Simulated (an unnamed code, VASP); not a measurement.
## Ge2Sb2Te5: VASP beside the unnamed code

```
Ge Sb Te
1.0
     4.29406    0.00000    0.00000
    -2.14703    3.71877    0.00000
     0.00000    0.00000   17.10135
Ge Sb Te
2 2 5
Cartesian
  0.0000 2.4792 15.3417
  2.1470 1.2396 1.7596
  0.0000 0.0000 11.6278
  0.0000 0.0000 5.4736
  0.0000 0.0000 0.0000
  2.1470 1.2396 13.6547
  0.0000 2.4792 3.4466
  0.0000 2.4792 9.9206
  2.1470 1.2396 7.1807
```

Alike in both runs: task single point; functional PBE; k mesh 9 × 9 × 2; occupations gaussian, width 0.05 eV; no spin polarisation.

|  | VASP | unnamed code |
| --- | --- | --- |
| version | VASP 6.6.1 | unnamed code |
| potentials or method | VASP PAW PBE potentials, release 64 (Ge_d, Sb, Te) | scalar-relativistic, plane waves, PAW |
| plane-wave cutoff (eV) | 520 | 500 |
| valence electrons in the cell | 68 | 138 |

The unnamed code gave:

| Quantity | Value |
| --- | --- |
| gap on the k mesh at the Fermi level (eV) | 0.28 |
| pressure (GPa) | 0.3 |
| rms of the force components (eV/Å) | 0.036 |

Problem. Which values does VASP return?

Solution. gap on the k mesh at the Fermi level (eV): 0.27; pressure (GPa): 0.3; rms of the force components (eV/Å): 0.038.

Atom by atom the forces differ by 0.008 eV/Å (rms over components). VASP's potentials hold 68 valence electrons a cell and the unnamed code's 138, so a difference there can come from the potentials and not from the codes.

Spin-orbit coupling is off throughout.

Cost of the runs:

- unnamed code: 88 s of wall time on 2 threads of an Arm Neoverse N1, started by `dft run input.yaml --threads 2 --pin off --max-ram 4096MiB --backend cpu --events-out ev --progress --plain --runs-dir out`.

Each time is that of a single run on a shared host, so it is rough. A run may also have computed things that aren't shown. The unnamed code was a development build. These times show the scale of the cost.
